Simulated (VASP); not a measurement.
# PtS2 in VASP: single point with PBE+D4

Aim: the single point of PtS2 with PBE+D4.

All numbers are computed with VASP 6.6.1; they aren't measurements. Logs are shortened: lines on timing, memory, paths and dates and some standing lists are left out, and cuts for length are marked.

### Step 1. The cell of the first run

The cell holds a sheet with vacuum, 3 atoms: a = 3.539 Å, b = 3.539 Å, c = 28.720 Å, α = 90.00°, β = 90.00°, γ = 120.00°.

### Step 2. Single point, PBE+D4

INCAR reads:

```
ALGO = Normal ; DIPOL = 0.5 0.5 0.287
EDIFF = 1E-6 ; ENCUT = 400
GGA = PE ; GGA_COMPAT = False
IDIPOL = 3 ; ISIF = 2
ISMEAR = 0 ; IVDW = 13
LASPH = True ; LCHARG = False
LDIPOL = True ; LREAL = False
LWAVE = False ; NBANDS = 18
NELM = 120 ; NELMDL = -8
PREC = Accurate ; SIGMA = 0.03
```

KPOINTS reads:

```
k-points
0
Gamma
  12 12 1
```

POSCAR reads:

```
PtS2
1.0
    3.5391600073      0.0000000000      0.0000000000
   -1.7695800036      3.0650024744      0.0000000000
    0.0000000000      0.0000000000     28.7200000024
S Pt
2 1
Direct
    0.3333333333      0.6666666667      0.2433358386
    0.6666666667      0.3333333333      0.3297839385
    0.0000000000      0.0000000000      0.2865598886
```

Potentials or basis: VASP PAW PBE potentials, release 64 (S, Pt).

The run is started by

```bash
$ cat potpaw_PBE.64/S/POTCAR potpaw_PBE.64/Pt/POTCAR > POTCAR
$ mpirun -np 1 vasp_std > vasp.out
```

OUTCAR:

```text
EDIFF = 1E-6
   ENCUT = 400
   GGA = PE
   ISIF = 2
   ISMEAR = 0
   IVDW = 13
   LASPH = True
   LREAL = False
   NELM = 120
   NELMDL = -8
   PREC = Accurate

 ion  position               nearest neighbor table
   1  0.333  0.667  0.243-   3 2.39   3 2.39   3 2.39
   2  0.667  0.333  0.330-   3 2.39   3 2.39   3 2.39
   3  0.000  0.000  0.287-   2 2.39   2 2.39   2 2.39   1 2.39   1 2.39   1 2.39

  LATTYP: Found a hexagonal cell.
 ALAT       =     3.5391600073
 C/A-ratio  =     8.1149199084

  Lattice vectors:

 A1 = (   3.5391600073,   0.0000000000,   0.0000000000)
 A2 = (  -1.7695800036,   3.0650024744,   0.0000000000)
 A3 = (   0.0000000000,   0.0000000000,  28.7200000024)

Analysis of symmetry for initial positions (statically):
=====================================================================
 Subroutine PRICEL returns:
 Original cell was already a primitive cell.

 Routine SETGRP: Setting up the symmetry group for a
 hexagonal supercell.

 Subroutine GETGRP returns: Found 12 space group operations
 (whereof  6 operations were pure point group operations)
 out of a pool of 24 trial point group operations.

The static configuration has the point symmetry C_3v.
 The point group associated with its full space group is D_3d.

Analysis of symmetry for dynamics (positions and initial velocities):
=====================================================================
 Subroutine PRICEL returns:
 Original cell was already a primitive cell.

 Routine SETGRP: Setting up the symmetry group for a
 hexagonal supercell.

 Subroutine GETGRP returns: Found 12 space group operations
 (whereof  6 operations were pure point group operations)
 out of a pool of 24 trial point group operations.

The dynamic configuration has the point symmetry C_3v.
 The point group associated with its full space group is D_3d.

 Subroutine INISYM returns: Found 12 space group operations
 (whereof  6 operations are pure point group operations),
 and found     1 'primitive' translations

----------------------------------------------------------------------------------------

                                     Primitive cell

  volume of cell :     311.5412

  direct lattice vectors                    reciprocal lattice vectors
     3.539160007  0.000000000  0.000000000     0.282552922  0.163132005  0.000000000
    -1.769580004  3.065002474  0.000000000     0.000000000  0.326264011  0.000000000
     0.000000000  0.000000000 28.720000002     0.000000000  0.000000000  0.034818942

  length of vectors
     3.539160007  3.539160007 28.720000002     0.326264011  0.326264011  0.034818942

  position of ions in fractional coordinates (direct lattice)
     0.333333333  0.666666667  0.243335839
     0.666666667  0.333333333  0.329783939
     0.000000000  0.000000000  0.286559889

  ion indices of the primitive-cell ions
   primitive index   ion index
                 1           1
                 2           2
                 3           3

----------------------------------------------------------------------------------------

 KPOINTS: k-points

Automatic generation of k-mesh.
 Grid dimensions read from file:
 generate k-points for:   12   12    1

 Generating k-lattice:

  Cartesian coordinates                     Fractional coordinates (reciprocal lattice)
     0.023546077  0.013594334  0.000000000     0.083333333  0.000000000  0.000000000
     0.000000000  0.027188668  0.000000000     0.000000000  0.083333333  0.000000000
     0.000000000  0.000000000  0.034818942     0.000000000  0.000000000  1.000000000

  Length of vectors
     0.027188668  0.027188668  0.034818942

  Shift w.r.t. Gamma in fractional coordinates (k-lattice)
     0.000000000  0.000000000  0.000000000

 Subroutine IBZKPT returns following result:
 ===========================================

 Found     19 irreducible k-points:

 Following reciprocal coordinates:
            Coordinates               Weight
  0.000000  0.000000  0.000000      1.000000
  0.083333 -0.000000  0.000000      6.000000
  0.166667  0.000000  0.000000      6.000000
  0.250000 -0.000000  0.000000      6.000000
  0.333333 -0.000000  0.000000      6.000000
  0.416667 -0.000000  0.000000      6.000000
[... 11 lines left out ...]
  0.333333  0.250000  0.000000     12.000000
  0.333333  0.333333  0.000000      2.000000
   k-points           NKPTS =     19   k-points in BZ     NKDIM =     19   number of bands    NBANDS=     18
   number of dos      NEDOS =    301   number of ions     NIONS =      3
   total plane-waves  NPLWV = 110592
   dimension x,y,z NGX =    24 NGY =   24 NGZ =  192
   dimension x,y,z NGXF=    48 NGYF=   48 NGZF=  384
   ions per type =               2   1
   NGX,Y,Z   is equivalent  to a cutoff of  11.27, 11.27, 11.11 a.u.
   NGXF,Y,Z  is equivalent  to a cutoff of  22.55, 22.55, 22.23 a.u.
 SYSTEM =  unknown system
   PREC   = accura    normal or accurate (medium, high low for compatibility)
   ISTART =      0    job   : 0-new  1-cont  2-samecut
   ICHARG =      2    charge: 1-file 2-atom 10-const
   ISPIN  =      1    spin polarized calculation?
   LNONCOLLINEAR =      F non collinear calculations
   LSORBIT =      F    spin-orbit coupling
   LASPH  =      T    aspherical Exc in radial PAW
   ENCUT  =  400.0 eV  29.40 Ry    5.42 a.u.   5.77  5.77 46.84*2*pi/ulx,y,z
   NELM   =    120;   NELMIN=  2; NELMDL= -8     # of ELM steps
   EDIFF  = 0.1E-05   stopping-criterion for ELM
   LREAL  =      F    real-space projection
   EDIFFG = 0.1E-04   stopping-criterion for IOM
   NSW    =      0    number of steps for IOM
   IBRION =     -1    ionic relax: 0-MD 1-quasi-New 2-CG
   NFREE  =      0    steps in history (QN), initial steepest desc. (CG)
   ISIF   =      2    stress and relaxation
   ISYM   =      2    0-nonsym 1-usesym 2-fastsym
   POTIM  = 0.5000    time-step for ionic-motion
   TEBEG  =    0.0;   TEEND  =   0.0 temperature during run
   PSTRESS=    0.0 pullay stress
   NELECT =      22.0000    total number of electrons
   NUPDOWN=      -1.0000    fix difference up-down
   EMIN   =  10.00;   EMAX   =-10.00  energy-range for DOS
   EFERMI =   0.00;   METHOD = LEGACY
   ISMEAR =     0;   SIGMA  =   0.03  broadening in eV -4-tet -1-fermi 0-gaus
   EFERMI_NEDOS =   21; number of points for ismear=-14 and -15
   IALGO  =     38    algorithm
   IMIX   =      4    mixing-type and parameters
     AMIX     =   0.40;   BMIX     =  1.00
     AMIX_MAG =   1.60;   BMIX_MAG =  1.00
  volume/ion in A,a.u.               =     103.85       700.79
  Fermi-wavevector in a.u.,A,eV,Ry     =   0.676670  1.278722  6.229876  0.457883
  Thomas-Fermi vector in A             =   1.754052
   LORBIT       =      0    0 simple, 1 ext, 2 COOP (PROOUT), +10 PAW based schemes
   GGA     = PE    functional components
   LHFCALC =     F    Hartree Fock is set to
   AEXX    =    0.0000 exact exchange contribution
   IVDW    =    13    specifies the selected vdW correction
   LEPSILON=     F    determine dielectric tensor
   LRPA    =     F    only Hartree local field effects (RPA)
 non-spin polarized calculation
 Gauss-broadening in eV      SIGMA  =   0.03
  energy-cutoff  :      400.00
  volume of cell :      311.54
 maximum number of plane-waves:      5708
 NGX is ok and might be reduce to    24

 dipolmoment           0.000000      0.000000     -0.000000 electrons x Angstroem

 number of electron      21.9999994 magnetization

 dipolmoment           0.000000      0.000000      0.000000 electrons x Angstroem

 Free energy of the ion-electron system (eV)
  ---------------------------------------------------
  ext. energy  EPLUGINS =         0.00000000
  ---------------------------------------------------
  free energy    TOTEN  =       -15.45140037 eV

  energy without entropy =      -15.45140037  energy(sigma->0) =      -15.45140037

 E-fermi :  -3.9921     XC(G=0):  -2.3316

 val. band max:       -4.1952435801   @ k =   0.0833   0.0833   0.0000
 cond. band min:      -2.3658572278   @ k =   0.2500  -0.0000   0.0000
 fundamental gap:      1.8293863523
 Fermi energy:        -3.9921321979

 k-point     1 :       0.0000    0.0000    0.0000
  band No.  band energies     occupation
      1     -18.2311      2.00000
      2     -16.0232      2.00000
      3      -9.7323      2.00000
      4      -9.7323      2.00000
      5      -9.4611      2.00000
      6      -7.0660      2.00000
[... 10 lines left out ...]
     17       2.1376      0.00000
     18       2.5414      0.00000

 k-point     2 :       0.0833   -0.0000    0.0000
  band No.  band energies     occupation
      1     -18.1433      2.00000
      2     -16.0416      2.00000
      3      -9.7275      2.00000
      4      -9.6778      2.00000
      5      -9.3798      2.00000
      6      -7.1998      2.00000
[... 10 lines left out ...]
     17       2.3902      0.00000
     18       2.6846      0.00000

 k-point     3 :       0.1667    0.0000    0.0000
  band No.  band energies     occupation
      1     -17.8908      2.00000
      2     -16.0925      2.00000
      3      -9.6941      2.00000
      4      -9.5326      2.00000
      5      -9.1487      2.00000
      6      -7.6438      2.00000
[... 10 lines left out ...]
     17       2.8246      0.00000
     18       2.9185      0.00000

 k-point     4 :       0.2500   -0.0000    0.0000
  band No.  band energies     occupation
      1     -17.5097      2.00000
      2     -16.1615      2.00000
      3      -9.6280      2.00000
      4      -9.3557      2.00000
      5      -8.8715      2.00000
      6      -8.2535      2.00000
[... 10 lines left out ...]
     17       3.1755      0.00000
     18       3.4667      0.00000

 k-point     5 :       0.3333   -0.0000    0.0000
  band No.  band energies     occupation
      1     -17.0757      2.00000
      2     -16.2235      2.00000
      3      -9.8166      2.00000
      4      -9.2297      2.00000
      5      -8.8976      2.00000
      6      -8.1762      2.00000
[... 10 lines left out ...]
     17       3.6949      0.00000
     18       3.9764      0.00000

 k-point     6 :       0.4167   -0.0000    0.0000
  band No.  band energies     occupation
      1     -16.7277      2.00000
      2     -16.2412      2.00000
      3     -10.3340      2.00000
      4      -9.1841      2.00000
      5      -8.6022      2.00000
      6      -7.9238      2.00000
[... 10 lines left out ...]
     17       4.2745      0.00000
     18       4.9448      0.00000

 k-point     7 :       0.5000   -0.0000    0.0000
  band No.  band energies     occupation
      1     -16.6097      2.00000
      2     -16.2205      2.00000
      3     -10.5694      2.00000
      4      -9.1777      2.00000
      5      -8.2661      2.00000
      6      -8.0118      2.00000
[... 10 lines left out ...]
     17       4.9500      0.00000
     18       5.5077      0.00000

 k-point     8 :       0.0833    0.0833    0.0000
  band No.  band energies     occupation
      1     -17.9730      2.00000
      2     -16.0763      2.00000
      3      -9.7031      2.00000
      4      -9.5822      2.00000
      5      -9.2246      2.00000
      6      -7.3884      2.00000
[... 10 lines left out ...]
     17       2.7836      0.00000
     18       3.0832      0.00000
[... 124 lines left out ...]
     17       4.2822      0.00000
     18       4.3979      0.00000

 k-point    15 :       0.3333    0.1667    0.0000
  band No.  band energies     occupation
      1     -16.5797      2.00000
      2     -16.2727      2.00000
      3     -10.0731      2.00000
      4      -9.3030      2.00000
      5      -8.5226      2.00000
      6      -7.8521      2.00000
[... 10 lines left out ...]
     17       4.7072      0.00000
     18       5.2479      0.00000

 k-point    16 :       0.4167    0.1667    0.0000
  band No.  band energies     occupation
      1     -16.4790      2.00000
      2     -16.2501      2.00000
      3     -10.2621      2.00000
      4      -9.3022      2.00000
      5      -8.3648      2.00000
      6      -7.8088      2.00000
[... 10 lines left out ...]
     17       4.9510      0.00000
     18       5.1587      0.00000

 k-point    17 :       0.2500    0.2500    0.0000
  band No.  band energies     occupation
      1     -16.5676      2.00000
      2     -16.2921      2.00000
      3      -9.8023      2.00000
      4      -9.3121      2.00000
      5      -8.7491      2.00000
      6      -7.9485      2.00000
[... 10 lines left out ...]
     17       5.1501      0.00000
     18       5.2025      0.00000

 k-point    18 :       0.3333    0.2500    0.0000
  band No.  band energies     occupation
      1     -16.3798      2.00000
      2     -16.2897      2.00000
      3      -9.8950      2.00000
      4      -9.3440      2.00000
      5      -8.8646      2.00000
      6      -7.7506      2.00000
[... 10 lines left out ...]
     17       5.2331      0.00000
     18       5.6681      0.00000

 k-point    19 :       0.3333    0.3333    0.0000
  band No.  band energies     occupation
      1     -16.2999      2.00000
      2     -16.2999      2.00000
      3      -9.5543      2.00000
      4      -9.3612      2.00000
      5      -9.3612      2.00000
      6      -7.6495      2.00000
[... 10 lines left out ...]
     17       5.2774      0.00000
     18       5.3874      0.00000

------------------------ aborting loop because EDIFF is reached ----------------------------------------

 vacuum level on the upper side and lower side of the slab       (xc-potential included)        -0.008        -0.008

  DFT-D4 for vdW energy calculation

  Edisp (eV):   -0.92663

  FORCE on cell =-STRESS in cart. coord.  units (eV):
  Direction    XX          YY          ZZ          XY          YZ          ZX
  --------------------------------------------------------------------------------------
  -------------------------------------------------------------------------------------
  Total      -0.18034    -0.18034    -0.12504    -0.00000     0.00000     0.00000
  in kB      -0.92746    -0.92746    -0.64304    -0.00000     0.00000     0.00000
  external pressure =       -0.83 kB  Pullay stress =        0.00 kB

 VOLUME and BASIS-vectors are now :
 -----------------------------------------------------------------------------
  energy-cutoff  :      400.00
  volume of cell :      311.54
      direct lattice vectors                 reciprocal lattice vectors
     3.539160007  0.000000000  0.000000000     0.282552922  0.163132005  0.000000000
    -1.769580004  3.065002474  0.000000000     0.000000000  0.326264011  0.000000000
     0.000000000  0.000000000 28.720000002     0.000000000  0.000000000  0.034818942

 POSITION                                       TOTAL-FORCE (eV/Angst)
 -----------------------------------------------------------------------------------
     -0.00000      2.04333      6.98861        -0.000000      0.000000      0.047336
      1.76958      1.02167      9.47139         0.000000     -0.000000     -0.047336
      0.00000      0.00000      8.23000        -0.000000     -0.000000      0.000000
 -----------------------------------------------------------------------------------
    total drift:                               -0.000000     -0.000000      0.000026

  FREE ENERGIE OF THE ION-ELECTRON SYSTEM (eV)
  ---------------------------------------------------
  free  energy   TOTEN  =       -16.3780312384 eV

  energy  without entropy=      -16.3780312384  energy(sigma->0) =      -16.37803124

 vacuum level on the upper side and lower side of the slab         2.141         2.141
```

It took 92 s on 1 thread of Intel Xeon (Emerald Rapids), shared host; peak memory 0.35 GiB.

What came out:

| Item | Value |
| --- | --- |
| Free energy | -16.3780 eV |
| Largest force | 0.047 eV/Å |
| Band gap on the k mesh | 1.83 eV (least direct gap 1.98 eV) |
| Dispersion energy per atom | -0.309 eV |

Forces on the atoms (eV/Å):
```
S    0.000  0.000  0.047
S    0.000  0.000 -0.047
Pt   0.000  0.000  0.000
```

Levels at points of the mesh, in eV from the valence-band top:
| k point | band 7 | band 8 | band 9 | band 10 | band 11 | band 12 | band 13 | band 14 | band 15 | band 16 |
| --- | --- | --- | --- | --- | --- | --- | --- | --- | --- | --- |
| (0.00, 0.00, 0.00) | -2.87 | -0.82 | -0.70 | -0.22 | -0.22 | 3.26 | 3.26 | 5.44 | 5.80 | 6.24 |
| (0.50, 0.00, 0.00) | -2.14 | -2.11 | -1.95 | -1.67 | -1.43 | 2.91 | 3.04 | 5.56 | 6.79 | 8.45 |

Caveat: spin-orbit coupling is left out, which moves the levels of the heavy elements.
